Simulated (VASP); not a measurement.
# Fe (Pm-3m) in VASP: a series of runs

Runs on Fe. Level: RPBE. Tasks: single point.

Program: VASP 6.6.1. These are calculated values, not measurements. Logs are shortened: lines on timing, memory, paths and dates and some standing lists are left out, and cuts for length are marked.

## 1. The cell of the first run

Symmetry: Pm-3m, No. 221, cubic system. Conventional cell: a = 2.400 Å, b = 2.400 Å, c = 2.400 Å, α = 90.00°, β = 90.00°, γ = 90.00°. Fe (site symmetry m-3m) has 6 Fe at 2.40 Å within 3.2 Å.

## 2. Single point, RPBE, collinear spin, ferromagnetic start

File INCAR:

```
SYSTEM = Fe
PREC     = Accurate       ! precision mode
ENCUT    = 520            ! plane-wave cutoff, eV
EDIFF    = 1E-6           ! SCF threshold, eV
ISMEAR   = -1             ! smearing method
SIGMA    = 0.05           ! smearing width, eV
LREAL    = .FALSE.        ! projectors in reciprocal space
LASPH    = .TRUE.         ! aspherical terms in the spheres
NELM     = 150            ! most SCF steps
ALGO     = Normal         ! electronic algorithm
ISIF     = 2              ! what is computed and relaxed
LWAVE    = .FALSE.        ! write WAVECAR
LCHARG   = .FALSE.        ! write CHGCAR
ISPIN    = 2              ! spin polarisation
MAGMOM   = 2.473          ! initial moments
LORBIT   = 11             ! projections on sites
LMAXMIX  = 4              ! l up to which the mixer works
GGA      = RP             ! functional
NBANDS   = 14             ! bands
```

File KPOINTS:

```
Automatic mesh
0
G
  21 21 21
  0 0 0
```

File POSCAR:

```
Fe
1.0
    2.4003446277      0.0000000000      0.0000000000
    0.0000000000      2.4003446277      0.0000000000
    0.0000000000      0.0000000000      2.4003446277
Fe
1
Direct
    0.0000000000      0.0000000000      0.0000000000
```

Potentials or basis: VASP PAW PBE potentials, release 64 (Fe).

On the command line:

```
$ cat potpaw_PBE.64/Fe/POTCAR > POTCAR
$ mpirun -np 1 vasp_std > vasp.out
```

OUTCAR:

```text
SYSTEM = Fe
   PREC = Accurate
   ENCUT = 520
   EDIFF = 1E-6
   ISMEAR = -1
   LREAL = .FALSE.
   LASPH = .TRUE.
   NELM = 150
   ISIF = 2
   ISPIN = 2
   LORBIT = 11
   GGA = RP

 ion  position               nearest neighbor table
   1  0.000  0.000  0.000-

  LATTYP: Found a simple cubic cell.
 ALAT       =     2.4003446277

  Lattice vectors:

 A1 = (   2.4003446277,   0.0000000000,   0.0000000000)
 A2 = (   0.0000000000,   2.4003446277,   0.0000000000)
 A3 = (   0.0000000000,   0.0000000000,   2.4003446277)

Analysis of symmetry for initial positions (statically):
=====================================================================
 Subroutine PRICEL returns:
 Original cell was already a primitive cell.

 Routine SETGRP: Setting up the symmetry group for a
 simple cubic supercell.

 Subroutine GETGRP returns: Found 48 space group operations
 (whereof 48 operations were pure point group operations)
 out of a pool of 48 trial point group operations.

The static configuration has the point symmetry O_h .

Analysis of symmetry for dynamics (positions and initial velocities):
=====================================================================
 Subroutine PRICEL returns:
 Original cell was already a primitive cell.

 Routine SETGRP: Setting up the symmetry group for a
 simple cubic supercell.

 Subroutine GETGRP returns: Found 48 space group operations
 (whereof 48 operations were pure point group operations)
 out of a pool of 48 trial point group operations.

The dynamic configuration has the point symmetry O_h .

Analysis of structural, dynamic, and magnetic symmetry:
=====================================================================
 Subroutine PRICEL returns:
 Original cell was already a primitive cell.

 Routine SETGRP: Setting up the symmetry group for a
 simple cubic supercell.

 Subroutine GETGRP returns: Found 48 space group operations
 (whereof 48 operations were pure point group operations)
 out of a pool of 48 trial point group operations.

The overall configuration has the point symmetry O_h .

 Subroutine INISYM returns: Found 48 space group operations
 (whereof 48 operations are pure point group operations),
 and found     1 'primitive' translations

----------------------------------------------------------------------------------------

                                     Primitive cell

  volume of cell :      13.8300

  direct lattice vectors                    reciprocal lattice vectors
     2.400344628  0.000000000  0.000000000     0.416606844  0.000000000  0.000000000
     0.000000000  2.400344628  0.000000000     0.000000000  0.416606844  0.000000000
     0.000000000  0.000000000  2.400344628     0.000000000  0.000000000  0.416606844
[... 117 lines left out ...]
 NGX is ok and might be reduce to    18
   NGX =  9   NGY =  9   NGZ =  9

 number of electron       8.0000016 magnetization       2.5202737

 Free energy of the ion-electron system (eV)
  ---------------------------------------------------
  ext. energy  EPLUGINS =         0.00000000
  ---------------------------------------------------
  free energy    TOTEN  =        -7.04388720 eV

  energy without entropy =       -7.03735324  energy(sigma->0) =       -7.04062022

 E-fermi :   4.4771     XC(G=0): -11.8456

 val. band max:        4.4736860390   @ k =   0.4762   0.3810   0.1905
 cond. band min:       4.4882868048   @ k =   0.2857   0.2857   0.1905
 fundamental gap:      0.0146007657
 Fermi energy:         4.4770581173

 spin component 1

 k-point     1 :       0.0000    0.0000    0.0000
  band No.  band energies     occupation
      1      -3.1398      1.00000
      2       0.6335      1.00000
      3       0.6335      1.00000
      4       3.7238      1.00000
      5       3.7238      1.00000
      6       3.7238      1.00000
      7      22.6744      0.00000
      8      22.6744      0.00000
      9      22.6744      0.00000
     10      26.3846      0.00000
     11      26.3846      0.00000
     12      30.6434      0.00000
     13      42.9993      0.00000
     14      42.9993      0.00000
[... 379 lines left out ...]
      3       1.2246      1.00000
      4       3.2430      1.00000
      5       3.3535      1.00000
      6       3.6556      1.00000
      7      16.5973      0.00000
      8      21.1960      0.00000
      9      24.3671      0.00000
     10      27.4531      0.00000
     11      30.9892      0.00000
     12      35.4147      0.00000
     13      36.9847      0.00000
     14      40.0486      0.00000

 [... further k-points ...]

 spin component 2

 k-point     1 :       0.0000    0.0000    0.0000
  band No.  band energies     occupation
      1      -2.8692      1.00000
      2       2.2795      1.00000
      3       2.2801      1.00000
      4       6.9634      0.00000
      5       6.9635      0.00000
      6       6.9643      0.00000
      7      23.2829      0.00000
      8      23.2829      0.00000
      9      23.2829      0.00000
     10      26.8117      0.00000
     11      26.8118      0.00000
     12      30.4773      0.00000
     13      43.3658      0.00000
     14      43.3658      0.00000
[... 379 lines left out ...]
      3       2.8503      1.00000
      4       6.3424      0.00000
      5       6.5059      0.00000
      6       6.8790      0.00000
      7      17.2503      0.00000
      8      21.7794      0.00000
      9      25.0593      0.00000
     10      27.6658      0.00000
     11      31.2772      0.00000
     12      35.8420      0.00000
     13      37.3083      0.00000
     14      40.3496      0.00000

 [... further k-points ...]
[... 5 lines left out ...]
  --------------------------------------------------------------------------------------
  -------------------------------------------------------------------------------------
  Total        0.0329600      0.0329600      0.0329600      0.0000000      0.0000000      0.0000000
  in kB        3.8183647      3.8183647      3.8183647      0.0000000      0.0000000      0.0000000
  external PRESSURE =       3.8183647 kB  Pullay stress =       0.0000000 kB

 VOLUME and BASIS-vectors are now :
 -----------------------------------------------------------------------------
  energy-cutoff  :      520.00
  volume of cell :       13.83
      direct lattice vectors                 reciprocal lattice vectors
     2.400344628  0.000000000  0.000000000     0.416606844  0.000000000  0.000000000
     0.000000000  2.400344628  0.000000000     0.000000000  0.416606844  0.000000000
     0.000000000  0.000000000  2.400344628     0.000000000  0.000000000  0.416606844

 POSITION                                       TOTAL-FORCE (eV/Angst)
 -----------------------------------------------------------------------------------
      0.00000      0.00000      0.00000         0.000000      0.000000      0.000000
 -----------------------------------------------------------------------------------
    total drift:                                0.000000      0.000000      0.000000

  FREE ENERGIE OF THE ION-ELECTRON SYSTEM (eV)
  ---------------------------------------------------
  free  energy   TOTEN  =        -7.0438872002 eV

  energy  without entropy=       -7.0373532421  energy(sigma->0) =       -7.04062022

 total charge

# of ion       s       p       d       tot
------------------------------------------
    1        0.482   0.388   6.233   7.102

 magnetization (x)

# of ion       s       p       d       tot
------------------------------------------
    1        0.001  -0.008   2.520   2.513
```

Wall time 30 s (1 thread of Intel Xeon 6975P-C (Granite Rapids), shared host); peak memory 0.19 GiB.

Results:

```
Free energy                                           : -7.0439 eV
Pressure                                              : 0.4 GPa
Net moment                                            : 2.52 μB per cell
Site moments                                          : Fe +2.51 μB
Valence electrons inside the program's atomic spheres : Fe 7.10
```

Levels at points of the mesh, in eV from the Fermi level:
Spin up:
| k point | band 2 | band 3 | band 4 | band 5 | band 6 | band 7 | band 8 | band 9 |
| --- | --- | --- | --- | --- | --- | --- | --- | --- |
| (0.00, 0.00, 0.00) | -3.84 | -3.84 | -0.75 | -0.75 | -0.75 | 18.20 | 18.20 | 18.20 |
Spin down:
```csv
k point,band 1,band 2,band 3,band 4,band 5,band 6
"(0.00, 0.00, 0.00)",-7.35,-2.20,-2.20,2.49,2.49,2.49
```

Caveat: the PAW data sets were made with another functional, which shifts forces and pressure a little.

## 3. Single point, RPBE

This run uses another cell than the first one, of 11.98 Å³/atom, 0.866 times its volume.

File INCAR:

```
SYSTEM = Fe
PREC = Accurate
ENCUT = 520
EDIFF = 1E-6
ISMEAR = -1
SIGMA = 0.1
LREAL = .FALSE.
LASPH = .TRUE.
NELM = 60
ALGO = Normal
ISIF = 2
LWAVE = .FALSE.
LCHARG = .FALSE.
GGA = RP
NBANDS = 10
```

File KPOINTS:

```
regular mesh
0
G
  13 13 13
  0 0 0
```

File POSCAR:

```
Fe
1.0
    2.2879948557      0.0000000000      0.0000000000
    0.0000000000      2.2879948557      0.0000000000
    0.0000000000      0.0000000000      2.2879948557
Fe
1
Direct
    0.0000000000      0.0000000000      0.0000000000
```

Potentials or basis: VASP PAW PBE potentials, release 64 (Fe).

On the command line:

```
$ cat potpaw_PBE.64/Fe/POTCAR > POTCAR
$ mpirun -np 1 vasp_std > vasp.out
```

It took 5.4 s on 1 thread of Intel Xeon Platinum 8488C (Sapphire Rapids), shared host; peak memory 0.12 GiB.

The run converged. Its results:

| Quantity | Value |
| --- | --- |
| Free energy | -6.6429 eV |
| Pressure | -0.8 GPa |
| Band gap on the k mesh | zero (band 4 reaches 7.56 eV, above the bottom of band 5 at 5.08 eV) |

Levels at points of the mesh, in eV from the Fermi level:
| k point | band 2 | band 3 | band 4 | band 5 | band 6 | band 7 |
| --- | --- | --- | --- | --- | --- | --- |
| (0.00, 0.00, 0.00) | -3.65 | -3.65 | 0.93 | 0.93 | 0.93 | 20.39 |

Caveat: the PAW data sets were made with another functional, which shifts forces and pressure a little; the run has no spin polarisation. Spin polarisation is off, so any magnetic state and its effect on volume and gap are missing.

## 4. Single point, RPBE (volume scaled by 0.88)

File INCAR:

```
ALGO = Normal
EDIFF = 1E-7
ENCUT = 520
GGA = RP
ISIF = 2
ISMEAR = -1
LASPH = True
LCHARG = False
LREAL = False
LWAVE = False
NBANDS = 10
NELM = 100
PREC = Accurate
SIGMA = 0.1
```

File KPOINTS:

```
k-points
0
Gamma
  15 15 15
```

File POSCAR:

```
Fe
1.0
    2.1925487969      0.0000000000      0.0000000000
    0.0000000000      2.1925487969      0.0000000000
    0.0000000000      0.0000000000      2.1925487969
Fe
1
Direct
    0.0000000000      0.0000000000      0.0000000000
```

Potentials or basis: VASP PAW PBE potentials, release 64 (Fe).

On the command line:

```
$ cat potpaw_PBE.64/Fe/POTCAR > POTCAR
$ mpirun -np 1 vasp_std > vasp.out
```

OUTCAR:

```text
EDIFF = 1E-7
   ENCUT = 520
   GGA = RP
   ISIF = 2
   ISMEAR = -1
   LASPH = True
   LREAL = False
   NELM = 100
   PREC = Accurate

 ion  position               nearest neighbor table
   1  0.000  0.000  0.000-

  LATTYP: Found a simple cubic cell.
 ALAT       =     2.1925487969

  Lattice vectors:

 A1 = (   2.1925487969,   0.0000000000,   0.0000000000)
 A2 = (   0.0000000000,   2.1925487969,   0.0000000000)
 A3 = (   0.0000000000,   0.0000000000,   2.1925487969)

Analysis of symmetry for initial positions (statically):
[... 481 lines left out ...]
      4       6.8500      1.74153
      5       7.1558      0.48099
      6       7.6731      0.00358
      7      17.3681      0.00000
      8      25.1437      0.00000
      9      34.0986      0.00000
     10      35.5363      0.00000

 [... further k-points ...]
[... 5 lines left out ...]
  --------------------------------------------------------------------------------------
  -------------------------------------------------------------------------------------
  Total        2.0340501      2.0340501      2.0340501      0.0000000      0.0000000     -0.0000000
  in kB      309.1892758    309.1892758    309.1892758      0.0000000      0.0000000     -0.0000000
  external PRESSURE =     309.1892758 kB  Pullay stress =       0.0000000 kB

 VOLUME and BASIS-vectors are now :
 -----------------------------------------------------------------------------
  energy-cutoff  :      520.00
  volume of cell :       10.54
      direct lattice vectors                 reciprocal lattice vectors
     2.192548797  0.000000000  0.000000000     0.456090191  0.000000000  0.000000000
     0.000000000  2.192548797  0.000000000     0.000000000  0.456090191  0.000000000
     0.000000000  0.000000000  2.192548797     0.000000000  0.000000000  0.456090191

 POSITION                                       TOTAL-FORCE (eV/Angst)
 -----------------------------------------------------------------------------------
      0.00000      0.00000      0.00000         0.000000      0.000000      0.000000
 -----------------------------------------------------------------------------------
    total drift:                               -0.000000      0.000000      0.000000

  FREE ENERGIE OF THE ION-ELECTRON SYSTEM (eV)
  ---------------------------------------------------
  free  energy   TOTEN  =        -6.5252831030 eV

  energy  without entropy=       -6.4594268373  energy(sigma->0) =       -6.49235497
```

stdout:

```text
POSCAR found type information on POSCAR Fe
 POSCAR found :  1 types and       1 ions
 scaLAPACK will be used
 -----------------------------------------------------------------------------
|                                                                             |
|                                                                             |
|     You enforced a specific xc type in the INCAR file but a different       |
|     I HOPE YOU KNOW WHAT YOU ARE DOING!                                     |
|                                                                             |
 -----------------------------------------------------------------------------

 LDA part: xc-table for (Slater+PW92), standard interpolation
 POSCAR, INCAR and KPOINTS ok, starting setup
 FFT: planning ... GRIDC
 FFT: planning ... GRID_SOFT
 FFT: planning ... GRID
 WAVECAR not read
 entering main loop
```

It took 4.2 s on 1 thread of Intel Xeon Platinum 8488C (Sapphire Rapids), shared host; peak memory 0.12 GiB.

What came out:

```yaml
Free_energy: -6.5253 eV
Pressure: 30.9 GPa
Band_gap_on_the_k_mesh: zero (band 4 reaches 9.38 eV, above the bottom of band 5 at 6.27 eV)
```

Levels at points of the mesh, in eV from the Fermi level:
```csv
k point,band 1,band 2,band 3,band 4,band 5,band 6,band 7,band 8,band 9
"(0.00, 0.00, 0.00)",-8.90,-4.35,-4.35,1.12,1.12,1.12,22.07,22.07,22.07
```

Caveat: the cell differs from its parent crystal (volume scaled by 0.88); the PAW data sets were made with another functional, which shifts forces and pressure a little; the run has no spin polarisation.

(Continued in part 2 of 2.)
